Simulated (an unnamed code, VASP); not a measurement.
One calculation of Si3N4, two programs

```
Si N
1.0
     7.54403    0.00000    0.00000
    -3.77201    6.53332    0.00000
     0.00000    0.00000    2.88282
Si N
6 8
Direct
  0.76732 0.17356 0.32564
  0.59376 0.76732 0.82564
  0.82644 0.59376 0.32564
  0.23268 0.82644 0.82564
  0.40624 0.23268 0.32564
  0.17356 0.40624 0.82564
  0.02936 0.32975 0.32565
  0.69961 0.02936 0.82565
  0.67025 0.69961 0.32565
  0.97064 0.67025 0.82565
  0.30039 0.97064 0.32565
  0.32975 0.30039 0.82565
  0.33333 0.66667 0.82553
  0.66667 0.33333 0.32553
```

Change from the starting cell: volume scaled by 0.98, ions relaxed.

Alike in both runs: task relaxation of the atoms; functional PBE; k mesh 4 × 4 × 10; occupations fermi-dirac, width 0.02 eV; no spin polarisation.

```csv
,VASP,unnamed code
version,VASP 6.6.1,unnamed code
potentials or method,"VASP PAW PBE potentials, release 64 (Si, N)","plane-wave PAW, scalar-relativistic"
plane-wave cutoff (eV),520,420
valence electrons in the cell,64,64
```

The unnamed code gave:

- gap on the k mesh at the Fermi level, each at its own relaxed structure (eV): 4.44

Question: Which values does VASP return?

Answer: gap on the k mesh at the Fermi level, each at its own relaxed structure (eV): 4.43.

The unnamed code's warnings: stress scf threshold loose.

Run times:

|  | VASP | unnamed code |
| --- | --- | --- |
| wall time | not given | 13 s |
| run on | 4 cores (one MPI rank each) | 4 threads |
| processor | virtual AMD Turin | Arm Neoverse V1 |
| launch command | `mpirun -np 4 vasp_std > vasp.out` | `dft run input.yaml --threads 4 --pin off --max-ram 8192MiB --backend cpu --events-out ev --progress --plain --runs-dir out` |

Each run was timed once on a host shared with other jobs, which can slow it. The unnamed code's time covers its whole relaxation, of 3 steps. The unnamed code was a development build.
